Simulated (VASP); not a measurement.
Here is a VASP 6.6.1 calculation.

File INCAR:

```
PREC = Accurate ; ENCUT = 500
EDIFF = 1E-6 ; ISMEAR = 1
SIGMA = 0.1 ; LREAL = False
LASPH = True ; NELM = 120
ALGO = Normal ; ISIF = 2
LWAVE = False ; LCHARG = False
GGA = PE ; NBANDS = 24
GGA_COMPAT = False
```

The input KPOINTS:

```
Automatic mesh
0
Gamma
  12 12 12
```

File POSCAR:

```
WSe3
1.0
    0.0000000000      3.2724364563      3.2724364563
    3.2724364563      0.0000000000      3.2724364563
    3.2724364563      3.2724364563      0.0000000000
W Se
1 3
Direct
    0.0000000000      0.0000000000      0.0000000000
    0.5000000000      0.5000000000      0.5000000000
    0.2500000000      0.2500000000      0.2500000000
    0.7500000000      0.7500000000      0.7500000000
```

Potentials or basis: VASP PAW PBE potentials, release 64 (W_sv, Se).

Launch:

```console
$ cat potpaw_PBE.64/W_sv/POTCAR potpaw_PBE.64/Se/POTCAR > POTCAR
$ mpirun -np 1 vasp_std > vasp.out
```

Question: Predict the band gap on the k mesh.

Answer: Zero (bands 16 and 17 overlap by 1.88 eV).

Question: Predict the pressure.

Answer: 0.1 GPa.

Caveat: spin-orbit coupling is left out, which moves the levels of the heavy elements.

The PBE single point behind this (4 atoms in its input) needed 3 min (wall time) on one MPI rank of Intel Xeon 8481C. The host was shared with other jobs, which can slow a run.
